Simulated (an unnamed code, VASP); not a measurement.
## GaP in VASP and in the unnamed code

The input POSCAR:

```
GaP
1.0
    0.0210262430      2.7195499736      2.6985237307
    2.7195499736      0.0210262430      2.6985237307
    2.7405762166      2.7405762166      0.0000000000
Ga P
1 1
Direct
    0.0010928089      0.0010928089     -0.0010928089
    0.2489071911      0.2489071911      0.2510928089
```

File INCAR.step1:

```
  PREC = Accurate
  ENCUT = 550
  ISMEAR = 0
  SIGMA = 0.01
  LREAL = F
  LASPH = T
  NELM = 120
  NBANDS = 16
  GGA = PE
  ALGO = Normal
  EDIFF = 1E-5
  LWAVE = T
  LCHARG = F
  GGA_COMPAT = F
```

INCAR.step2

```
  PREC = Accurate
  ENCUT = 550
  EDIFF = 1E-6
  ISMEAR = 0
  SIGMA = 0.01
  LREAL = F
  LASPH = T
  NELM = 120
  ALGO = Normal
  ISIF = 2
  LWAVE = F
  LCHARG = F
  METAGGA = R2SCAN
  LMIXTAU = T
  NBANDS = 16
  ISTART = 1
  GGA_COMPAT = F
```

KPOINTS

```
Automatic mesh
0
Gamma
  8 8 8
```

Input for the unnamed code:

```yaml
crystal:
  lattice:
    - [0.021026243, 2.7195499736, 2.6985237307]
    - [2.7195499736, 0.021026243, 2.6985237307]
    - [2.7405762166, 2.7405762166, 0.0]
  atoms:
    - { symbol: Ga, position: [0.0010928089, 0.0010928089, -0.0010928089] }
    - { symbol: P, position: [0.2489071911, 0.2489071911, 0.2510928089] }
basis:
  ecutwfc: 500
kpoints:
  mp_grid: { grid: [8, 8, 8] }
  band_path:
    path:
      - [0.0, 0.0, 0.0]
      - [0.0, 0.0, 0.0]
      - [0.0, 0.0, 0.0]
      - [0.0, 0.0, 0.0]
      - [0.0, 0.0, 0.0]
      - [0.0, 0.0, 0.0]
      - [0.0, 0.0, 0.0]
      - [0.0, 0.0, 0.0]
      - [0.0, 0.0, 0.0]
      - [0.0, 0.0, 0.0]
      - [0.0, 0.0, 0.0]
      - [0.0, 0.0, 0.0]
      - [0.0, 0.0, 0.0]
      - [0.0, 0.0, 0.0]
      - [0.0, 0.0, 0.0]
      - [0.0, 0.0, 0.0]
      - [0.0, 0.0, 0.0]
      - [0.0, 0.0, 0.0]
      - [0.0, 0.0, 0.0]
      - [0.0, 0.0, 0.0]
      - [0.0, 0.0, 0.0]
      - [0.0, 0.0, 0.0]
      - [0.0, 0.0, 0.0]
      - [0.0, 0.0, 0.0]
      - [0.0, 0.0, 0.0]
      - [0.0, 0.0, 0.0]
      - [0.3, 0.3, 0.0]
      - [0.3166666667, 0.3166666667, 0.0]
      - [0.3333333333, 0.3333333333, 0.0]
      - [0.35, 0.35, 0.0]
      - [0.3666666667, 0.3666666667, 0.0]
      - [0.3833333333, 0.3833333333, 0.0]
      - [0.4, 0.4, 0.0]
      - [0.4166666667, 0.4166666667, 0.0]
      - [0.4333333333, 0.4333333333, 0.0]
      - [0.45, 0.45, 0.0]
      - [0.4666666667, 0.4666666667, 0.0]
      - [0.4833333333, 0.4833333333, 0.0]
      - [0.5, 0.5, 0.0]
      - [0.0, 0.3, 0.3]
      - [0.0, 0.3166666667, 0.3166666667]
      - [0.0, 0.3333333333, 0.3333333333]
      - [0.0, 0.35, 0.35]
      - [0.0, 0.3666666667, 0.3666666667]
      - [0.0, 0.3833333333, 0.3833333333]
      - [0.0, 0.4, 0.4]
      - [0.0, 0.4166666667, 0.4166666667]
      - [0.0, 0.4333333333, 0.4333333333]
      - [0.0, 0.45, 0.45]
      - [0.0, 0.4666666667, 0.4666666667]
      - [0.0, 0.4833333333, 0.4833333333]
      - [0.0, 0.5, 0.5]
      - [0.5, 0.5, 0.5]
      - [0.5, 0.5, 0.5]
      - [0.5, 0.5, 0.5]
      - [0.5, 0.5, 0.5]
      - [0.5, 0.5, 0.5]
      - [0.5, 0.5, 0.5]
      - [0.5, 0.5, 0.5]
      - [0.5, 0.5, 0.5]
      - [0.5, 0.5, 0.5]
      - [0.5, 0.5, 0.5]
      - [0.5, 0.5, 0.5]
      - [0.5, 0.5, 0.5]
      - [0.5, 0.5, 0.5]
      - [0.0, 0.5, 0.0]
      - [0.0, 0.5, 0.0]
      - [0.0, 0.5, 0.0]
      - [0.0, 0.5, 0.0]
      - [0.0, 0.5, 0.0]
      - [0.0, 0.5, 0.0]
      - [0.0, 0.5, 0.0]
      - [0.0, 0.5, 0.0]
      - [0.0, 0.5, 0.0]
      - [0.0, 0.5, 0.0]
      - [0.0, 0.5, 0.0]
      - [0.0, 0.5, 0.0]
      - [0.0, 0.5, 0.0]
    npoints: 1
hamiltonian:
  xc: r2scan
  pseudopotentials: { kind: paw, paw: { folder: soft_1 } }
scf:
  occupations: { method: fixed }
  n_extra_bands: 5
output:
  eigenvalues: true
```

Alike in both runs: task single point; functional r2SCAN; k mesh 8 × 8 × 8; no spin polarisation.

|  | VASP | unnamed code |
| --- | --- | --- |
| version | VASP 6.6.1 | unnamed code |
| potentials or method | VASP PAW PBE potentials, release 64 (Ga_d, P) | scalar-relativistic, plane waves, PAW |
| plane-wave cutoff (eV) | 550 | 500 |
| occupations | gaussian, width 0.01 eV | fixed |
| valence electrons in the cell | 18 | 18 |

|  | VASP | unnamed code | unnamed code less VASP |
| --- | --- | --- | --- |
| gap on the k mesh at the Fermi level (eV) | 1.73 | 1.72 | -0.004 |
| least direct gap on the mesh (eV) | 2.41 | 2.43 | +0.024 |

VASP's potentials were made for PBE, not for r2SCAN.

Run times:

|  | VASP | unnamed code |
| --- | --- | --- |
| wall time | not given | 4.6 s |
| run on | 1 core | 4 threads |
| processor | Intel Xeon Platinum 8488C (Sapphire Rapids) | Intel Xeon Platinum 8375C (Ice Lake) |
| launch command | `mpirun -np 1 vasp_std > vasp.out` | `dft run input.yaml --threads 4 --pin off --max-ram 10240MiB --backend cpu --events-out ev --progress --plain --runs-dir out` |

Each time is that of a single run on a host shared with other jobs, which can slow it. A run may also have computed things that aren't shown. The unnamed code was a development build.
